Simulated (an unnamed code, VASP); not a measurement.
## Two plane-wave programs on KTaO3

```xyz
5
Lattice="3.9883 0.0000 0.0000 0.0000 3.9883 0.0000 0.0000 0.0000 3.9883" Properties=species:S:1:pos:R:3 pbc="T T T"
K     1.9942    1.9942    1.9942
Ta    0.0000    0.0000    0.0000
O     1.9942    0.0000    0.0000
O     0.0000    1.9942    0.0000
O     0.0000    0.0000    1.9942
```

Alike in both runs: task electric field gradients; functional PBEsol; k mesh 6 × 6 × 6; occupations fermi-dirac, width 0.02 eV; no spin polarisation.

|  | VASP | unnamed code |
| --- | --- | --- |
| version | VASP 6.6.1 | unnamed code |
| potentials or method | VASP PAW PBE potentials, release 64 (K_sv, Ta_pv, O) | plane-wave PAW, scalar-relativistic |
| plane-wave cutoff (eV) | 520 | 420 |
| valence electrons in the cell | 38 | 40 |

VASP gave:

```
gap on the k mesh at the Fermi level (eV)            : 2.08
pressure (GPa)                                       : 0.3
size of Vzz on the site where it differs most (V/Å²) : 18.0
```

Estimate the unnamed code's values.

gap on the k mesh at the Fermi level (eV): 2.13; pressure (GPa): -0.5; size of Vzz on the site where it differs most (V/Å²): 20.4.

VASP's potentials were made for PBE, not for PBEsol. With one functional, cell and mesh, what is left measures potentials, basis and numerics. VASP's potentials hold 38 valence electrons a cell and the unnamed code's 40, so a difference there can come from the potentials and not from the codes.

Spin-orbit coupling is off throughout.

How long it took:

- unnamed code: 10 s of wall time on 1 thread of an Intel Xeon at 2.6 GHz (Ice Lake), started by `dft run input.yaml --threads 1 --pin off --max-ram 2560MiB --backend cpu --events-out ev --progress --plain --runs-dir out`.

Each time is that of a single run on a host shared with other jobs, which can slow it. A time includes anything else that the run computed. The unnamed code was a development build. These times show the scale of the cost.
